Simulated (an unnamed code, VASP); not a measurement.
## One calculation of HgPd, two programs

Contents of INCAR:

```
SYSTEM = HgPd
ALGO = Normal ; EDIFF = 1E-6
EDIFFG = -0.002 ; ENCUT = 600
GGA = CA ; IBRION = 2
ISIF = 3 ; ISMEAR = -1
LASPH = .True. ; LCHARG = .False.
LREAL = .False. ; LWAVE = .False.
NELM = 60 ; NSW = 100
PREC = Accurate ; SIGMA = 0.05
```

File KPOINTS:

```
k-points
0
Gamma
  14 14 12
  0 0 0
```

File POSCAR:

```
HgPd
1.0
    3.0260000000      0.0000000000      0.0000000000
    0.0000000000      3.0260000000      0.0000000000
    0.0000000000      0.0000000000      3.7020000000
Hg Pd
1 1
Direct
    0.0000000000      0.0000000000      0.0000000000
    0.5000000000      0.5000000000      0.5000000000
```

Input for the unnamed code:

```yaml
crystal:
  lattice:
    - [3.026, 0.0, 0.0]
    - [0.0, 3.026, 0.0]
    - [0.0, 0.0, 3.702]
  atoms:
    - { symbol: Hg, position: [0.0, 0.0, 0.0] }
    - { symbol: Pd, position: [0.5, 0.5, 0.5] }
kpoints:
  mp_grid: { grid: [14, 14, 12] }
scf:
  occupations: { method: fermi_dirac, width: 0.05 }
hamiltonian:
  xc: lda
  pseudopotentials: { kind: paw }
relax:
  f_tol: 0.002
  max_steps: 80
  cell: {}
output:
  forces: true
  stress: true
```

Alike in both runs: task relaxation of cell and atoms; functional LDA; k mesh 14 × 14 × 12; occupations fermi-dirac, width 0.05 eV; no spin polarisation.

|  | VASP | unnamed code |
| --- | --- | --- |
| version | VASP 6.6.1 | unnamed code |
| potentials or method | VASP PAW LDA potentials, release 64 (Hg, Pd) | PAW with the unnamed code's default frozen-core files, scalar-relativistic |
| plane-wave cutoff (eV) | 600 | 420 |
| valence electrons in the cell | 22 | 38 |

```csv
,VASP,unnamed code,unnamed code less VASP
relaxed volume (Å³/atom),16.62,16.43,-0.181
relaxed length of the cell vector where the two differ most in proportion (Å),3.720,3.702,-0.0179
```

LDA's correlation is that of Perdew and Zunger in VASP and of Perdew and Wang (1992) in the unnamed code. VASP's potentials hold 22 valence electrons a cell and the unnamed code's 38, so a difference there can come from the potentials and not from the codes.

Spin-orbit coupling is off throughout.

Run times:

- unnamed code: 46 s of wall time on 1 thread of an Arm Neoverse V2, started by `dft run input.yaml --threads 1 --pin off --max-ram 2560MiB --backend cpu --events-out ev --progress --plain --runs-dir out`.

Each run was timed once on a host shared with other jobs, which can slow it. The unnamed code's time covers its whole relaxation, of 7 steps. The unnamed code was a development build.
